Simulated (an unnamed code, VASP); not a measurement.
# Al2BP3: VASP beside the unnamed code

The input INCAR:

```
PREC = Accurate
ENCUT = 600
EDIFF = 1E-7
ISMEAR = 0
SIGMA = 0.1
LREAL = False
LASPH = True
NELM = 60
ALGO = Normal
ISIF = 3
LWAVE = False
LCHARG = False
GGA = PE
IBRION = 2
NSW = 90
EDIFFG = -0.04
```

KPOINTS

```
regular mesh
0
Gamma
  6 6 6
```

The input POSCAR:

```
Al2BP3
1.0
    2.5676728300      1.4824466000      4.3550327900
   -2.5676728300      1.4824466000      4.3550327900
    0.0000000000     -2.9648932000      4.3550327900
Al B P
2 1 3
Direct
    0.1246170000      0.1246170000      0.1246170000
    0.8753830000      0.8753830000      0.8753830000
    0.5000000000      0.5000000000      0.5000000000
    0.0000000000      0.5000000000      0.5000000000
    0.5000000000      0.0000000000      0.5000000000
    0.5000000000      0.5000000000      0.0000000000
```

Input for the unnamed code:

```yaml
crystal:
  lattice:
    - [2.56767283, 1.4824466, 4.35503279]
    - [-2.56767283, 1.4824466, 4.35503279]
    - [0.0, -2.9648932, 4.35503279]
  atoms:
    - { symbol: Al, position: [0.124617, 0.124617, 0.124617] }
    - { symbol: Al, position: [0.875383, 0.875383, 0.875383] }
    - { symbol: B, position: [0.5, 0.5, 0.5] }
    - { symbol: P, position: [0.0, 0.5, 0.5] }
    - { symbol: P, position: [0.5, 0.0, 0.5] }
    - { symbol: P, position: [0.5, 0.5, 0.0] }
basis:
  ecutwfc: 420
kpoints:
  mp_grid: { grid: [6, 6, 6] }
hamiltonian:
  xc: pbe
scf:
  occupations: { method: gaussian, width: 0.1 }
  lower_state_search: "off"
output:
  forces: true
  stress: true
  eigenvalues: true
relax:
  adjacent_minimum: "off"
  f_tol: 0.04
  max_steps: 70
  cell: { stress_tol: 0.4 }
```

Change from the starting cell: species swapped into the Dy2Fe3Ni type (R-3m, No. 166).

Alike in both runs: task relaxation of cell and atoms; functional PBE; k mesh 6 × 6 × 6; occupations gaussian, width 0.1 eV; no spin polarisation.

|  | VASP | unnamed code |
| --- | --- | --- |
| version | VASP 6.6.1 | unnamed code |
| potentials or method | VASP PAW PBE potentials, release 64 (Al, B, P), cutoff 600 eV | scalar-relativistic, plane waves, PAW |
| valence electrons in the cell | 24 | 24 |

|  | VASP | unnamed code | unnamed code less VASP |
| --- | --- | --- | --- |
| gap on the k mesh at the Fermi level, each at its own relaxed structure (eV) | none | none | - |
| relaxed volume (Å³/atom) | 13.82 | 13.88 | +0.056 |
| relaxed length of the cell vector where the two differ most in proportion (Å) | 4.905 | 4.905 | -0.0002 |

A gap of «none» marks a metal or a gap that the smearing closes.

Noted on VASP's run: the volume moved by over 15 %.

How long it took:

|  | VASP | unnamed code |
| --- | --- | --- |
| wall time | not given | 44 s |
| run on | 1 core | 1 thread |
| processor | Intel Xeon 8259CL | Intel Xeon at 2.5 GHz (Skylake/Cascade Lake) |
| launch command | `mpirun -np 1 vasp_std > vasp.out` | `dft run input.yaml --threads 1 --pin off --max-ram 2560MiB --backend cpu --events-out ev --progress --plain --runs-dir out` |

Each time is that of a single run on a host shared with other jobs, which can slow it. The unnamed code's time covers its whole relaxation, of 5 steps. The unnamed code was a development build. These times show the scale of the cost.
